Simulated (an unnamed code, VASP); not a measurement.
**Hg in VASP and in the unnamed code**

```xyz
1
Lattice="1.7463 1.0082 2.1479 -1.7463 1.0082 2.1479 0.0000 -2.0165 2.1479" Properties=species:S:1:pos:R:3 pbc="T T T"
Hg   -1.7463    1.0082    2.1479
```

Alike in both runs: task single point; functional LDA; k mesh 11 × 11 × 11; occupations fermi-dirac, width 0.3 eV; no spin polarisation.

|  | VASP | unnamed code |
| --- | --- | --- |
| version | VASP 6.6.1 | unnamed code |
| potentials or method | VASP PAW LDA potentials, release 64 (Hg), cutoff 520 eV | plane waves (420 eV) with PAW, scalar-relativistic |
| valence electrons in the cell | 12 | 20 |

The unnamed code gave:

- pressure (GPa): 0.0
- traceless stress, the component that is largest in VASP (GPa): -0.26

**Question.** What did VASP give for the same quantities?

**Answer.** Pressure (GPa): 0.7; traceless stress, the component that is largest in VASP (GPa): 0.08.

LDA's correlation is that of Perdew and Zunger in VASP and of Perdew and Wang (1992) in the unnamed code. VASP's potentials hold 12 valence electrons a cell and the unnamed code's 20, so a difference there can come from the potentials and not from the codes.

Spin-orbit coupling is off throughout.

How long it took:

|  | VASP | unnamed code |
| --- | --- | --- |
| wall time | not given | 1.1 s |
| run on | 1 core | 2 threads |
| processor | Intel Xeon 8259CL | Arm Neoverse V2 |
| launch command | `mpirun -np 1 vasp_std > vasp.out` | `dft run input.yaml --threads 2 --pin off --max-ram 5120MiB --backend cpu --events-out ev --progress --plain --runs-dir out` |

Each time is that of a single run on a shared host, so it is rough. A run may also have computed things that aren't shown. The unnamed code was a development build.
